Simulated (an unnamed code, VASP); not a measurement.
## Two plane-wave programs on GaP

File INCAR:

```
ALGO     = Normal         # electronic algorithm
DIPOL    = 0.5 0.5 0.500
EDIFF    = 1E-7           # SCF threshold, eV
ENCUT    = 520            # plane-wave cutoff, eV
GGA      = PE             # functional
IDIPOL   = 3            
ISIF     = 2              # what is computed and relaxed
ISMEAR   = 0              # smearing method
LASPH    = True           # aspherical terms in the spheres
LCHARG   = False          # write CHGCAR
LDIPOL   = True         
LREAL    = False          # projectors in reciprocal space
LWAVE    = False          # write WAVECAR
NBANDS   = 46             # bands
NELM     = 100            # most SCF steps
PREC     = Accurate       # precision mode
SIGMA    = 0.05           # smearing width, eV
```

Contents of KPOINTS:

```
k-points
0
Gamma
  9 9 1
```

The input POSCAR:

```
GaP
1.0
    3.8926748893      0.0000000000      0.0000000000
   -1.9463374447      3.3711553428      0.0000000000
    0.0000000000      0.0000000000     25.3296561479
P Ga
4 4
Direct
    0.0000000000      0.0000000000      0.2960956105
    0.3333333333      0.6666666667      0.4215752348
    0.6666666667      0.3333333333      0.5470548591
    0.0000000000      0.0000000000      0.6725344835
    0.3333333333      0.6666666667      0.3274655165
    0.6666666667      0.3333333333      0.4529451409
    0.0000000000      0.0000000000      0.5784247652
    0.3333333333      0.6666666667      0.7039043895
```

Input for the unnamed code:

```yaml
crystal:
  lattice:
    - [3.8926748893, 0.0, 0.0]
    - [-1.9463374447, 3.3711553428, 0.0]
    - [0.0, 0.0, 25.3296561479]
  atoms:
    - { symbol: P, position: [0.0, 0.0, 0.2960956105] }
    - { symbol: Ga, position: [0.3333333333, 0.6666666667, 0.3274655165] }
    - { symbol: P, position: [0.3333333333, 0.6666666667, 0.4215752348] }
    - { symbol: Ga, position: [0.6666666667, 0.3333333333, 0.4529451409] }
    - { symbol: P, position: [0.6666666667, 0.3333333333, 0.5470548591] }
    - { symbol: Ga, position: [0.0, 0.0, 0.5784247652] }
    - { symbol: P, position: [0.0, 0.0, 0.6725344835] }
    - { symbol: Ga, position: [0.3333333333, 0.6666666667, 0.7039043895] }
basis:
  ecutwfc: 420
kpoints:
  mp_grid: { grid: [9, 9, 1] }
hamiltonian:
  xc: pbe
scf:
  occupations: { method: gaussian, width: 0.05 }
output:
  forces: true
  stress: true
  eigenvalues: true
  write_density: true
  write_potential: true
  elf: true
  volumetric_format: npy
efield:
  axis: 3
  dipole_correction: true
  ramp_width: 0.04
```

Alike in both runs: task single point; functional PBE; k mesh 9 × 9 × 1; occupations gaussian, width 0.05 eV; no spin polarisation.

|  | VASP | unnamed code |
| --- | --- | --- |
| version | VASP 6.6.1 | unnamed code |
| potentials or method | VASP PAW PBE potentials, release 64 (P, Ga_d) | scalar-relativistic, plane waves, PAW |
| plane-wave cutoff (eV) | 520 | 420 |
| valence electrons in the cell | 72 | 72 |

|  | VASP | unnamed code | unnamed code less VASP |
| --- | --- | --- | --- |
| gap on the k mesh at the Fermi level (eV) | none | none | - |
| rms of the force components (eV/Å) | 0.261 | 0.260 | -0.0010 |

A gap of «none» marks a metal or a gap that the smearing closes.

Time and hardware:

|  | unnamed code | VASP |
| --- | --- | --- |
| wall time | 31 s | not given |
| run on | 1 thread | 1 core |
| processor | Arm Neoverse V1 | Intel Xeon 8259CL |
| launch command | `dft run input.yaml --threads 1 --pin off --max-ram 2560MiB --backend cpu --events-out ev --progress --plain --runs-dir out` | `mpirun -np 1 vasp_std > vasp.out` |

Each run was timed once on a host shared with other jobs, which can slow it. A run may also have computed things that aren't shown. The unnamed code was a development build.
